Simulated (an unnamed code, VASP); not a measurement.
## Two plane-wave programs on BaO6

The input INCAR:

```
SYSTEM = BaO6
  PREC = Accurate
  ENCUT = 600
  EDIFF = 1E-6
  ISMEAR = 0
  SIGMA = 0.1
  LREAL = .False.
  LASPH = .True.
  NELM = 100
  ALGO = Normal
  ISIF = 3
  LWAVE = .False.
  LCHARG = .False.
  GGA = PE
  IBRION = 2
  NSW = 90
  EDIFFG = -0.04
```

The input KPOINTS:

```
regular mesh
0
Gamma
  4 4 4
  0 0 0
```

Contents of POSCAR:

```
BaO6
1.0
    4.9623695390      0.0000000000      0.0000000000
    0.0000000000      4.9623695390      0.0000000000
    0.0000000000      0.0000000000      4.9623695390
Ba O
1 6
Direct
    0.0000000000      0.0000000000      0.0000000000
    0.5000000000      0.5000000000      0.2000000000
    0.5000000000      0.5000000000      0.8000000000
    0.2000000000      0.5000000000      0.5000000000
    0.8000000000      0.5000000000      0.5000000000
    0.5000000000      0.2000000000      0.5000000000
    0.5000000000      0.8000000000      0.5000000000
```

Input for the unnamed code:

```yaml
crystal:
  lattice:
    - [4.962369539, 0.0, 0.0]
    - [0.0, 4.962369539, 0.0]
    - [0.0, 0.0, 4.962369539]
  atoms:
    - { symbol: Ba, position: [0.0, 0.0, 0.0] }
    - { symbol: O, position: [0.5, 0.5, 0.2] }
    - { symbol: O, position: [0.5, 0.5, 0.8] }
    - { symbol: O, position: [0.2, 0.5, 0.5] }
    - { symbol: O, position: [0.8, 0.5, 0.5] }
    - { symbol: O, position: [0.5, 0.2, 0.5] }
    - { symbol: O, position: [0.5, 0.8, 0.5] }
basis:
  ecutwfc: 420
kpoints:
  mp_grid: { grid: [4, 4, 4] }
hamiltonian:
  xc: pbe
scf:
  occupations: { method: gaussian, width: 0.1 }
  lower_state_search: "off"
output:
  forces: true
  stress: true
  eigenvalues: true
relax:
  adjacent_minimum: "off"
  f_tol: 0.04
  max_steps: 70
  cell: { stress_tol: 0.4 }
```

Alike in both runs: task relaxation of cell and atoms; functional PBE; k mesh 4 × 4 × 4; occupations gaussian, width 0.1 eV; no spin polarisation.

```csv
,VASP,unnamed code
version,VASP 6.6.1,unnamed code
potentials or method,"VASP PAW PBE potentials, release 64 (Ba_sv, O), cutoff 600 eV","scalar-relativistic, plane waves, PAW"
valence electrons in the cell,46,46
```

```tsv
	VASP	unnamed code	unnamed code less VASP
gap on the k mesh at the Fermi level, each at its own relaxed structure (eV)	none	none	-
relaxed volume (Å³/atom)	15.87	16.05	+0.177
relaxed cell length with the largest relative difference (Å)	4.808	4.825	+0.0178
```

A gap of «none» marks a metal or a gap that the smearing closes.

Spin-orbit coupling is off throughout.

Run times:

- unnamed code: 19 s of wall time on 1 thread of an Arm Neoverse V2, started by `dft run input.yaml --threads 1 --pin off --max-ram 2560MiB --backend cpu --events-out ev --progress --plain --runs-dir out`.

Each time is that of a single run on a shared host, so it is rough. The unnamed code's time covers its whole relaxation, of 9 steps. The unnamed code was a development build. These times show the scale of the cost.
